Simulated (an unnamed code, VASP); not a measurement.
## Two plane-wave programs on GaSb2

```xyz
6
Lattice="3.3963 0.0000 0.0000 -1.6982 2.9413 0.0000 0.0000 0.0000 23.9862" Properties=species:S:1:pos:R:3 pbc="T T T"
Ga    0.0000    0.0000    0.0000
Ga    0.0000    0.0000   11.9931
Sb    0.0000    1.9609   21.8157
Sb    0.0000    1.9609   14.1637
Sb    1.6982    0.9804    2.1706
Sb    1.6982    0.9804    9.8226
```

Change from the starting cell: species swapped into the VS2 type (P6_3/mmc, No. 194).

Alike in both runs: task relaxation of cell and atoms; functional PBE; k mesh 12 × 12 × 2; occupations gaussian, width 0.1 eV; no spin polarisation.

```csv
,VASP,unnamed code
version,VASP 6.6.1,unnamed code
potentials or method,"VASP PAW PBE potentials, release 64 (Ga_d, Sb)","scalar-relativistic, plane waves, PAW"
plane-wave cutoff (eV),600,420
valence electrons in the cell,46,86
```

```csv
,VASP,unnamed code,unnamed code less VASP
"gap on the k mesh at the Fermi level, each at its own relaxed structure (eV)",none,none,-
relaxed volume (Å³/atom),40.11,40.77,+0.660
relaxed length of the cell vector where the two differ most in proportion (Å),23.462,23.919,+0.4568
```

A gap of «none» marks a metal or a gap that the smearing closes. VASP's potentials hold 46 valence electrons a cell and the unnamed code's 86, so a difference there can come from the potentials and not from the codes.

Neither program's run includes spin-orbit coupling. Noted on VASP's run: too few bands were computed for a metal, which touches its energy and stress.

How long it took:

|  | VASP | unnamed code |
| --- | --- | --- |
| wall time | not given | 50 s |
| run on | 1 core | 1 thread |
| processor | AMD EPYC 9R45 (Zen 5) | AMD EPYC 9R45 (Zen 5) |
| launch command | `mpirun -np 1 vasp_std > vasp.out` | `dft run input.yaml --threads 1 --pin off --max-ram 2560MiB --backend cpu --events-out ev --progress --plain --runs-dir out` |

Each run was timed once on a host shared with other jobs, which can slow it. The unnamed code's time covers its whole relaxation, of 5 steps. The unnamed code was a development build. These times show the scale of the cost.
